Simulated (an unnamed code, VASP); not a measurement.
# One calculation of ZrWSe3, two programs

```
CELL_PARAMETERS angstrom
5.06422 0.00000 0.00000
-2.53211 4.38574 0.00000
0.00000 0.00000 5.72383
ATOMIC_POSITIONS crystal
Zr 0.00000 0.00000 0.82834
W 0.00000 0.00000 0.18103
Se 0.50000 0.00000 0.01344
Se 0.00000 0.50000 0.01344
Se 0.50000 0.50000 0.01344
```

Alike in both runs: task relaxation of cell and atoms; functional PBE; k mesh 3 × 3 × 2; occupations gaussian, width 0.15 eV; no spin polarisation.

|  | VASP | unnamed code |
| --- | --- | --- |
| version | VASP 6.6.1 | unnamed code |
| potentials or method | VASP PAW PBE potentials, release 64 (Zr_sv, W_sv, Se) | scalar-relativistic, plane waves, PAW |
| plane-wave cutoff (eV) | 500 | 420 |
| valence electrons in the cell | 44 | 74 |

The unnamed code gave:

```
gap on the k mesh at the Fermi level, each at its own relaxed structure (eV)  : none
relaxed volume (Å³/atom)                                                      : 31.49
relaxed length of the cell vector where the two differ most in proportion (Å) : 5.661
```

Question: Estimate VASP's values.

Answer: gap on the k mesh at the Fermi level, each at its own relaxed structure (eV): none; relaxed volume (Å³/atom): 31.41; relaxed length of the cell vector where the two differ most in proportion (Å): 5.655.

A gap of «none» marks a metal or a gap that the smearing closes. VASP's potentials hold 44 valence electrons a cell and the unnamed code's 74, so a difference there can come from the potentials and not from the codes.

The k mesh is coarse, so the values compare programs but aren't converged. Neither program's run includes spin-orbit coupling. Noted on VASP's run: the volume moved by over 15 %.

Time and hardware:

- unnamed code: 37 s of wall time on 1 thread of an Arm Neoverse V1, started by `dft run input.yaml --threads 1 --pin off --max-ram 2560MiB --backend cpu --events-out ev --progress --plain --runs-dir out`.

Each run was timed once on a host shared with other jobs, which can slow it. The unnamed code's time covers its whole relaxation, of 8 steps. The unnamed code was a development build.
